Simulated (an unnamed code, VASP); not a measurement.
## MnO: VASP beside the unnamed code

```
Mn O
1.0
     0.02222    2.23311    2.23311
     2.23311    0.02222    2.23311
     2.23311    2.23311    0.02222
Mn O
1 1
Direct
  0.00000 0.00000 0.00000
  0.50000 0.50000 0.50000
```

Change from the starting cell: equal xy, yz and zx shear strains of +1 %.

Alike in both runs: task single point; functional LDA; k mesh 16 × 16 × 16; occupations fermi-dirac, width 0.05 eV; collinear spin.

|  | VASP | unnamed code |
| --- | --- | --- |
| version | VASP 6.6.1 | unnamed code |
| potentials or method | VASP PAW LDA potentials, release 64 (Mn_pv, O), cutoff 520 eV | all-electron LAPW, scalar-relativistic |

The unnamed code gave:

```
pressure (GPa)                                                : -16.2
traceless stress, the component that is largest in VASP (GPa) : -0.68
net moment per atom (μB)                                      : 2.30
size of the moment on the site where the two differ most (μB) : 4.17
```

**Question.** What did VASP give for the same quantities?

**Answer.** Pressure (GPa): -17.2; traceless stress, the component that is largest in VASP (GPa): -0.67; net moment per atom (μB): 2.27; size of the moment on the site where the two differ most (μB): 4.12.

LDA's correlation is that of Perdew and Zunger in VASP and of Perdew and Wang (1992) in the unnamed code. Site moments also hang on the region over which each program counts them. The unnamed code ran all-electron here, and VASP with PAW potentials.

How long it took:

- unnamed code: 202 s of wall time on 1 thread of an Arm Neoverse V1, started by `dft run input.yaml --threads 1 --pin off --max-ram 3072MiB --backend cpu --events-out ev --progress --plain --runs-dir out`.

Each time is that of a single run on a shared host, so it is rough. A run may also have computed things that aren't shown. The unnamed code was a development build. These times show the scale of the cost.
